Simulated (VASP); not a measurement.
Set up this calculation in VASP 6.6.1, as the native input.

| Property | Result |
| --- | --- |
| Task | electric field gradients |
| Functional | PBE |
| Potentials or basis | VASP PAW PBE potentials, release 64 (Pb_d, Te) |
| Cutoff | 400 eV |
| k mesh | 8 × 8 × 1 |
| Occupations | fermi-dirac, width 0.03 eV |
| Spin | no spin polarisation |
| Dipole correction | yes |
| Further INCAR settings | ALGO = Normal; EDIFF = 1e-08; NBANDS = 17; NELMDL = -8 |

The structure of TePb lies in POSCAR:

```
TePb
1.0
    4.4932491210      0.0000000000      0.0000000000
    0.0000000000      4.4932491210      0.0000000000
    0.0000000000      0.0000000000     16.0000000000
Pb Te
1 1
Direct
    0.0000000000      0.0000000000      0.5000000000
    0.5000000000      0.5000000000      0.5000000000
```

The input as run:

INCAR

```
SYSTEM = TePb
  ALGO = Normal
  DIPOL = 0.5 0.5 0.500
  EDIFF = 1E-8
  ENCUT = 400
  GGA = PE
  GGA_COMPAT = .FALSE.
  IDIPOL = 3
  ISIF = 2
  ISMEAR = -1
  LASPH = .TRUE.
  LCHARG = .FALSE.
  LDIPOL = .TRUE.
  LEFG = .TRUE.
  LREAL = .FALSE.
  LWAVE = .FALSE.
  NBANDS = 17
  NELM = 120
  NELMDL = -8
  PREC = Accurate
  SIGMA = 0.03
```

KPOINTS

```
k-points
0
G
  8 8 1
  0 0 0
```

Potentials or basis: VASP PAW PBE potentials, release 64 (Pb_d, Te).

The run is started by

```bash
$ cat potpaw_PBE.64/Pb_d/POTCAR potpaw_PBE.64/Te/POTCAR > POTCAR
$ mpirun -np 1 vasp_std > vasp.out
```

Results of the run:

- Band gap on the k mesh: 0.20 eV
- Largest electric field gradient by atom: Pb +619.2; Te -82.2 V/Å²

Caveat: without QUAD_EFG the Cq values of the log hold for a quadrupole moment of 1 mb, not for the nuclei; spin-orbit coupling is left out, which moves the levels of the heavy elements.

It took 60 s on 1 thread of Intel Xeon 8481C, on a shared host, peak memory 0.31 GiB.
